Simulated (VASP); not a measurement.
# TiTe (F-43m) in VASP: further runs

TiTe is run at these levels: PBE+U, LDA+U; tasks: single point.

Everything below comes from runs of VASP 6.6.1. Logs are shortened: lines on timing, memory, paths and dates and some standing lists are left out, and cuts for length are marked.

## Step 1: The cell of the first run

The structure is cubic, space group F-43m (No. 216). Conventional cell: a = 6.621 Å, b = 6.621 Å, c = 6.621 Å, α = 90.00°, β = 90.00°, γ = 90.00°. Ti (site symmetry -43m) has 4 Te at 2.87 Å within 3.8 Å. Within 3.8 Å of Te (site symmetry -43m) lie 4 Ti at 2.87 Å.

## Step 2: Single point, PBE+U, collinear spin

INCAR reads:

```
PREC = Accurate
ENCUT = 500
EDIFF = 1E-6
ISMEAR = 0
SIGMA = 0.05
LREAL = False
LASPH = True
NELM = 200
ALGO = Normal
ISIF = 2
LWAVE = False
LCHARG = False
ISPIN = 2
MAGMOM = -1.04 0
LORBIT = 11
LMAXMIX = 4
LDAU = True
LDAUTYPE = 2
LDAUL = 2 -1
LDAUU = 6 0
LDAUJ = 0 0
LDAUPRINT = 1
GGA = PE
NBANDS = 20
GGA_COMPAT = False
```

KPOINTS reads:

```
Automatic mesh
0
Gamma
  5 5 5
```

POSCAR reads:

```
TiTe
1.0
    0.0000000000      3.3105989600      3.3105989600
    3.3105989600      0.0000000000      3.3105989600
    3.3105989600      3.3105989600      0.0000000000
Ti Te
1 1
Direct
    0.0000000000      0.0000000000      0.0000000000
    0.2500000000      0.2500000000      0.2500000000
```

Potentials or basis: VASP PAW PBE potentials, release 64 (Ti_sv, Te).

Launch:

```bash
cat potpaw_PBE.64/Ti_sv/POTCAR potpaw_PBE.64/Te/POTCAR > POTCAR
mpirun -np 1 vasp_std > vasp.out
```

OUTCAR:

```text
PREC = Accurate
   ENCUT = 500
   EDIFF = 1E-6
   ISMEAR = 0
   LREAL = False
   LASPH = True
   NELM = 200
   ISIF = 2
   ISPIN = 2
   LORBIT = 11
   GGA = PE

 ion  position               nearest neighbor table
   1  0.000  0.000  0.000-   2 2.87   2 2.87   2 2.87   2 2.87
   2  0.250  0.250  0.250-   1 2.87   1 2.87   1 2.87   1 2.87

  LATTYP: Found a face centered cubic cell.
 ALAT       =     6.6211979200

  Lattice vectors:

 A1 = (   0.0000000000,   3.3105989600,   3.3105989600)
 A2 = (   3.3105989600,   0.0000000000,   3.3105989600)
 A3 = (   3.3105989600,   3.3105989600,   0.0000000000)

Analysis of symmetry for initial positions (statically):
=====================================================================
 Subroutine PRICEL returns:
 Original cell was already a primitive cell.

 Routine SETGRP: Setting up the symmetry group for a
 face centered cubic supercell.

 Subroutine GETGRP returns: Found 24 space group operations
 (whereof 24 operations were pure point group operations)
 out of a pool of 48 trial point group operations.

The static configuration has the point symmetry T_d .

Analysis of symmetry for dynamics (positions and initial velocities):
=====================================================================
 Subroutine PRICEL returns:
 Original cell was already a primitive cell.

 Routine SETGRP: Setting up the symmetry group for a
 face centered cubic supercell.

 Subroutine GETGRP returns: Found 24 space group operations
 (whereof 24 operations were pure point group operations)
 out of a pool of 48 trial point group operations.

The dynamic configuration has the point symmetry T_d .

Analysis of structural, dynamic, and magnetic symmetry:
=====================================================================
 Subroutine PRICEL returns:
 Original cell was already a primitive cell.

 Routine SETGRP: Setting up the symmetry group for a
 face centered cubic supercell.

 Subroutine GETGRP returns: Found 24 space group operations
 (whereof 24 operations were pure point group operations)
 out of a pool of 48 trial point group operations.

The overall configuration has the point symmetry T_d .

 Subroutine INISYM returns: Found 24 space group operations
 (whereof 24 operations are pure point group operations),
 and found     1 'primitive' translations

----------------------------------------------------------------------------------------

                                     Primitive cell

  volume of cell :      72.5688

  direct lattice vectors                    reciprocal lattice vectors
     0.000000000  3.310598960  3.310598960    -0.151030072  0.151030072  0.151030072
     3.310598960  0.000000000  3.310598960     0.151030072 -0.151030072  0.151030072
     3.310598960  3.310598960  0.000000000     0.151030072  0.151030072 -0.151030072

  length of vectors
     4.681893949  4.681893949  4.681893949     0.261591759  0.261591759  0.261591759

  position of ions in fractional coordinates (direct lattice)
     0.000000000  0.000000000  0.000000000
     0.250000000  0.250000000  0.250000000

  ion indices of the primitive-cell ions
   primitive index   ion index
                 1           1
                 2           2

----------------------------------------------------------------------------------------

 KPOINTS: Automatic mesh

Automatic generation of k-mesh.
 Grid dimensions read from file:
 generate k-points for:    5    5    5

 Generating k-lattice:
[... 54 lines left out ...]
   ISYM   =      2    0-nonsym 1-usesym 2-fastsym
   POTIM  = 0.5000    time-step for ionic-motion
   TEBEG  =    0.0;   TEEND  =   0.0 temperature during run
   PSTRESS=    0.0 pullay stress
   NELECT =      18.0000    total number of electrons
   NUPDOWN=      -1.0000    fix difference up-down
   EMIN   =  10.00;   EMAX   =-10.00  energy-range for DOS
   EFERMI =   0.00;   METHOD = LEGACY
   ISMEAR =     0;   SIGMA  =   0.05  broadening in eV -4-tet -1-fermi 0-gaus
   EFERMI_NEDOS =   21; number of points for ismear=-14 and -15
   IALGO  =     38    algorithm
   IMIX   =      4    mixing-type and parameters
     AMIX     =   0.40;   BMIX     =  1.00
     AMIX_MAG =   1.60;   BMIX_MAG =  1.00
  volume/ion in A,a.u.               =      36.28       244.86
  Fermi-wavevector in a.u.,A,eV,Ry     =   1.028606  1.943784 14.395379  1.058030
  Thomas-Fermi vector in A             =   2.162611
   LORBIT       =     11    0 simple, 1 ext, 2 COOP (PROOUT), +10 PAW based schemes
 LDA+U is selected, type is set to LDAUTYPE =  2
   angular momentum for each species LDAUL =     2   -1
   U (eV)           for each species LDAUU =   6.0  0.0
   J (eV)           for each species LDAUJ =   0.0  0.0
   GGA     = PE    functional components
   LHFCALC =     F    Hartree Fock is set to
   AEXX    =    0.0000 exact exchange contribution
   IVDW    =     0    specifies the selected vdW correction
   LEPSILON=     F    determine dielectric tensor
   LRPA    =     F    only Hartree local field effects (RPA)
 spin polarized calculation
 Gauss-broadening in eV      SIGMA  =   0.05
  energy-cutoff  :      500.00
  volume of cell :       72.57
 maximum number of plane-waves:      1862
 NGX is ok and might be reduce to    36
   NGX = 17   NGY = 17   NGZ = 17

atom =   1  type =  1  l = 2

 onsite density matrix

spin component  1

  0.0327 -0.0000  0.0000 -0.0000  0.0000
 -0.0000  0.0327  0.0000 -0.0000  0.0000
  0.0000  0.0000  0.0076 -0.0000  0.0000
 -0.0000 -0.0000 -0.0000  0.0327 -0.0000
  0.0000  0.0000  0.0000 -0.0000  0.0076

spin component  2

  0.0455 -0.0000  0.0000 -0.0000  0.0000
 -0.0000  0.0455  0.0000 -0.0000 -0.0000
  0.0000  0.0000  0.8438  0.0000  0.0000
 -0.0000 -0.0000  0.0000  0.0455 -0.0000
  0.0000 -0.0000  0.0000 -0.0000  0.8438

 occupancies and eigenvectors

  o =  0.0076  v =  0.0000  0.0000 -1.0000  0.0000  0.0096  0.0000  0.0000  0.0000  0.0000  0.0000      0.0000  0.0000  0.0000  0.0000  0.0000  0.0000  0.0000  0.0000  0.0000  0.0000
  o =  0.0076  v =  0.0000 -0.0000  0.0096  0.0000  1.0000  0.0000  0.0000  0.0000  0.0000  0.0000      0.0000  0.0000  0.0000  0.0000  0.0000  0.0000  0.0000  0.0000  0.0000  0.0000
  o =  0.0327  v =  1.0000  0.0000  0.0000  0.0000  0.0000  0.0000  0.0000  0.0000  0.0000  0.0000      0.0000  0.0000  0.0000  0.0000  0.0000  0.0000  0.0000  0.0000  0.0000  0.0000
  o =  0.0327  v =  0.0000 -0.0879  0.0000 -0.9961 -0.0000  0.0000  0.0000  0.0000  0.0000  0.0000      0.0000  0.0000  0.0000  0.0000  0.0000  0.0000  0.0000  0.0000  0.0000  0.0000
  o =  0.0327  v =  0.0000  0.9961  0.0000 -0.0879  0.0000  0.0000  0.0000  0.0000  0.0000  0.0000      0.0000  0.0000  0.0000  0.0000  0.0000  0.0000  0.0000  0.0000  0.0000  0.0000
  o =  0.0455  v =  0.0000  0.0000  0.0000  0.0000  0.0000  1.0000  0.0000  0.0000  0.0000  0.0000      0.0000  0.0000  0.0000  0.0000  0.0000  0.0000  0.0000  0.0000  0.0000  0.0000
  o =  0.0455  v =  0.0000  0.0000  0.0000  0.0000  0.0000  0.0000 -0.0705  0.0000 -0.9975 -0.0000      0.0000  0.0000  0.0000  0.0000  0.0000  0.0000  0.0000  0.0000  0.0000  0.0000
  o =  0.0455  v =  0.0000  0.0000  0.0000  0.0000  0.0000  0.0000 -0.9975  0.0000  0.0705 -0.0000      0.0000  0.0000  0.0000  0.0000  0.0000  0.0000  0.0000  0.0000  0.0000  0.0000
  o =  0.8438  v =  0.0000  0.0000  0.0000  0.0000  0.0000  0.0000 -0.0000 -0.9990 -0.0000 -0.0438      0.0000  0.0000  0.0000  0.0000  0.0000  0.0000  0.0000  0.0000  0.0000  0.0000
  o =  0.8438  v =  0.0000  0.0000  0.0000  0.0000  0.0000  0.0000 -0.0000 -0.0438 -0.0000  0.9990      0.0000  0.0000  0.0000  0.0000  0.0000  0.0000  0.0000  0.0000  0.0000  0.0000

 number of electron      17.9999997 magnetization      -1.9981685

 Free energy of the ion-electron system (eV)
  ---------------------------------------------------
  ext. energy  EPLUGINS =         0.00000000
  ---------------------------------------------------
  free energy    TOTEN  =        -9.03770235 eV

  energy without entropy =       -9.03770235  energy(sigma->0) =       -9.03770235

 E-fermi :   2.9577     XC(G=0):  -8.0965

 val. band max:        2.7394078286   @ k =  -0.4000   0.4000   0.2000
 cond. band min:       5.0592761209   @ k =  -0.4000   0.4000   0.0000
 fundamental gap:      2.3198682923
 Fermi energy:         2.9576970078

 spin component 1

 k-point     1 :       0.0000    0.0000    0.0000
  band No.  band energies     occupation
      1     -52.0657      1.00000
      2     -28.3733      1.00000
      3     -28.3733      1.00000
      4     -28.3733      1.00000
      5      -7.2138      1.00000
      6       2.1624      1.00000
[... 206 lines left out ...]
      6       0.6244      1.00000
[... 12 lines left out ...]
     19      14.3858      0.00000
     20      15.3297      0.00000
 Fermi energy:         2.9576970078

 spin component 2

 k-point     1 :       0.0000    0.0000    0.0000
  band No.  band energies     occupation
      1     -53.6903      1.00000
      2     -29.9934      1.00000
      3     -29.9933      1.00000
      4     -29.9932      1.00000
      5      -7.2436      1.00000
      6       1.9530      1.00000
[... 219 lines left out ...]
     19      13.6509      0.00000
     20      15.0947      0.00000

------------------------ aborting loop because EDIFF is reached ----------------------------------------

  FORCE on cell =-STRESS in cart. coord.  units (eV):
  Direction    XX          YY          ZZ          XY          YZ          ZX
  --------------------------------------------------------------------------------------
  -------------------------------------------------------------------------------------
  Total        1.1369020      1.1369020      1.1369020      0.0000000      0.0000000      0.0000000
  in kB       25.1005881     25.1005881     25.1005881      0.0000000      0.0000000      0.0000000
  external PRESSURE =      25.1005881 kB  Pullay stress =       0.0000000 kB

 VOLUME and BASIS-vectors are now :
 -----------------------------------------------------------------------------
  energy-cutoff  :      500.00
  volume of cell :       72.57
      direct lattice vectors                 reciprocal lattice vectors
     0.000000000  3.310598960  3.310598960    -0.151030072  0.151030072  0.151030072
     3.310598960  0.000000000  3.310598960     0.151030072 -0.151030072  0.151030072
     3.310598960  3.310598960  0.000000000     0.151030072  0.151030072 -0.151030072

 POSITION                                       TOTAL-FORCE (eV/Angst)
 -----------------------------------------------------------------------------------
      0.00000      0.00000      0.00000         0.000000      0.000000      0.000000
      1.65530      1.65530      1.65530        -0.000000     -0.000000     -0.000000
 -----------------------------------------------------------------------------------
    total drift:                                0.000000      0.000000      0.000000

  FREE ENERGIE OF THE ION-ELECTRON SYSTEM (eV)
  ---------------------------------------------------
  free  energy   TOTEN  =        -9.0377023512 eV

  energy  without entropy=       -9.0377023512  energy(sigma->0) =       -9.03770235

 total charge

# of ion       s       p       d       tot
------------------------------------------
    1        2.145   6.043   1.923  10.111
    2        1.331   2.181   0.014   3.526
--------------------------------------------------
tot          3.476   8.224   1.937  13.637

 magnetization (x)

# of ion       s       p       d       tot
------------------------------------------
    1       -0.021  -0.014  -1.702  -1.737
    2        0.005   0.040  -0.009   0.036
--------------------------------------------------
tot         -0.017   0.025  -1.710  -1.701
```

Run time: 58 s. Hardware: 1 thread of Intel Xeon 8481C, shared host; peak memory 0.24 GiB.

Results:

```yaml
Free_energy: -9.0377 eV
Pressure: 2.5 GPa
Band_gap_on_the_k_mesh: 2.32 eV (least direct gap 2.50 eV)
Net_moment: -2.00 μB per cell
Site_moments: Ti -1.74; Te +0.04 μB
Valence_electrons_inside_the_program's_atomic_spheres: Ti 10.11; Te 3.53
```

Eigenvalues of the final occupation matrices:
| site | spin | trace | eigenvalues |
| --- | --- | --- | --- |
| site 1 d | 1 | 0.11 | 0.01 0.01 0.03 0.03 0.03 |
| site 1 d | 2 | 1.82 | 0.05 0.05 0.05 0.84 0.84 |

Caveat: spin-orbit coupling is left out, which moves the levels of the heavy elements; an odd mesh through Γ misses points on the zone boundary, where band edges can lie; the U is typed as a test and isn't derived for this compound.

## Step 3: Single point, LDA+U, collinear spin

INCAR reads:

```
PREC     = Accurate       # precision mode
ENCUT    = 500            # plane-wave cutoff, eV
EDIFF    = 1E-6           # SCF threshold, eV
ISMEAR   = 0              # smearing method
SIGMA    = 0.05           # smearing width, eV
LREAL    = F              # projectors in reciprocal space
LASPH    = T              # aspherical terms in the spheres
NELM     = 200            # most SCF steps
ALGO     = Normal         # electronic algorithm
ISIF     = 2              # what is computed and relaxed
LWAVE    = F              # write WAVECAR
LCHARG   = F              # write CHGCAR
ISPIN    = 2              # spin polarisation
MAGMOM   = 1.97 -0.03     # initial moments
LORBIT   = 11             # projections on sites
LMAXMIX  = 4              # l up to which the mixer works
LDAU     = T              # DFT+U
LDAUTYPE = 2            
LDAUL    = 2 -1           # shell
LDAUU    = 7 0            # U, eV
LDAUJ    = 0 0          
LDAUPRINT= 1            
GGA      = CA             # functional
NBANDS   = 20             # bands
GGA_COMPAT= F
```

KPOINTS reads:

```
regular mesh
0
Gamma
  5 5 5
```

POSCAR is that of step 2.

Potentials or basis: VASP PAW LDA potentials, release 64 (Ti_sv, Te).

Launch:

```bash
cat potpaw_LDA.64/Ti_sv/POTCAR potpaw_LDA.64/Te/POTCAR > POTCAR
mpirun -np 1 vasp_std > vasp.out
```

Wall time 37 s (1 thread of Intel Xeon 8481C, shared host); peak memory 0.19 GiB.

The run converged. Its results:

```yaml
Free_energy: -9.3424 eV
Pressure: 0.0 GPa
Band_gap_on_the_k_mesh: 2.33 eV (least direct gap 2.52 eV)
Net_moment: 2.00 μB per cell
Site_moments: Ti +1.74; Te -0.03 μB
Valence_electrons_inside_the_program's_atomic_spheres: Ti 10.11; Te 3.53
```

Levels at points of the mesh, in eV from the valence-band top:
Spin up:
```csv
k point,band 7,band 8,band 9,band 10,band 11,band 12,band 13,band 14
"(0.00, 0.00, 0.00)",-0.82,-0.61,-0.61,-0.61,2.42,5.90,5.90,5.90
```
Spin down:
```
           k point  band 6  band 7  band 8  band 9  band 10  band 11
(0.00, 0.00, 0.00)   -0.43   -0.43   -0.43    2.69     5.07     5.07
```

Eigenvalues of the final occupation matrices:
```csv
site,spin,trace,eigenvalues
site 1 d,1,1.82,0.04 0.04 0.04 0.85 0.85
site 1 d,2,0.11,0.01 0.01 0.03 0.03 0.03
```

Caveat: spin-orbit coupling is left out, which moves the levels of the heavy elements; an odd mesh through Γ misses points on the zone boundary, where band edges can lie; the U is typed as a test and isn't derived for this compound.

## Step 4: Single point, PBE+U, collinear spin

INCAR reads:

```
SYSTEM = TiTe
PREC = Accurate
ENCUT = 500
EDIFF = 1E-6
ISMEAR = 0
SIGMA = 0.05
LREAL = .FALSE.
LASPH = .TRUE.
NELM = 200
ALGO = Normal
ISIF = 2
LWAVE = .FALSE.
LCHARG = .TRUE.
ISPIN = 2
MAGMOM = 1 0
LORBIT = 11
LMAXMIX = 4
LDAU = .TRUE.
LDAUTYPE = 2
LDAUL = 2 -1
LDAUU = 6 0
LDAUJ = 0 0
LDAUPRINT = 1
GGA = PE
LELF = .TRUE.
LVHAR = .TRUE.
NBANDS = 20
GGA_COMPAT = .FALSE.
```

KPOINTS reads:

```
regular mesh
0
G
  5 5 5
  0 0 0
```

POSCAR is that of step 3.

Potentials or basis: VASP PAW PBE potentials, release 64 (Ti_sv, Te).

Launch:

```bash
cat potpaw_PBE.64/Ti_sv/POTCAR potpaw_PBE.64/Te/POTCAR > POTCAR
mpirun -np 1 vasp_std > vasp.out
```

Wall time 59 s (1 thread of Intel Xeon 8481C, shared host); peak memory 0.24 GiB.

The run converged. Its results:

* Free energy: -9.0377 eV
* Pressure: 2.5 GPa
* Band gap on the k mesh: 2.32 eV (least direct gap 2.50 eV)
* Net moment: 2.00 μB per cell
* Site moments: Ti +1.74; Te -0.04 μB
* Valence electrons inside the program's atomic spheres: Ti 10.11; Te 3.53

Levels at points of the mesh, in eV from the valence-band top:
Spin up:
```tsv
k point	band 8	band 9	band 10	band 11	band 12	band 13
(0.00, 0.00, 0.00)	-0.70	-0.70	-0.70	2.53	5.79	5.79
```
Spin down:
| k point | band 6 | band 7 | band 8 | band 9 | band 10 | band 11 |
| --- | --- | --- | --- | --- | --- | --- |
| (0.00, 0.00, 0.00) | -0.58 | -0.58 | -0.58 | 2.90 | 5.07 | 5.07 |

Eigenvalues of the final occupation matrices:
| site | spin | trace | eigenvalues |
| --- | --- | --- | --- |
| site 1 d | 1 | 1.82 | 0.05 0.05 0.05 0.84 0.84 |
| site 1 d | 2 | 0.11 | 0.01 0.01 0.03 0.03 0.03 |

Caveat: spin-orbit coupling is left out, which moves the levels of the heavy elements; an odd mesh through Γ misses points on the zone boundary, where band edges can lie; the U is typed as a test and isn't derived for this compound.
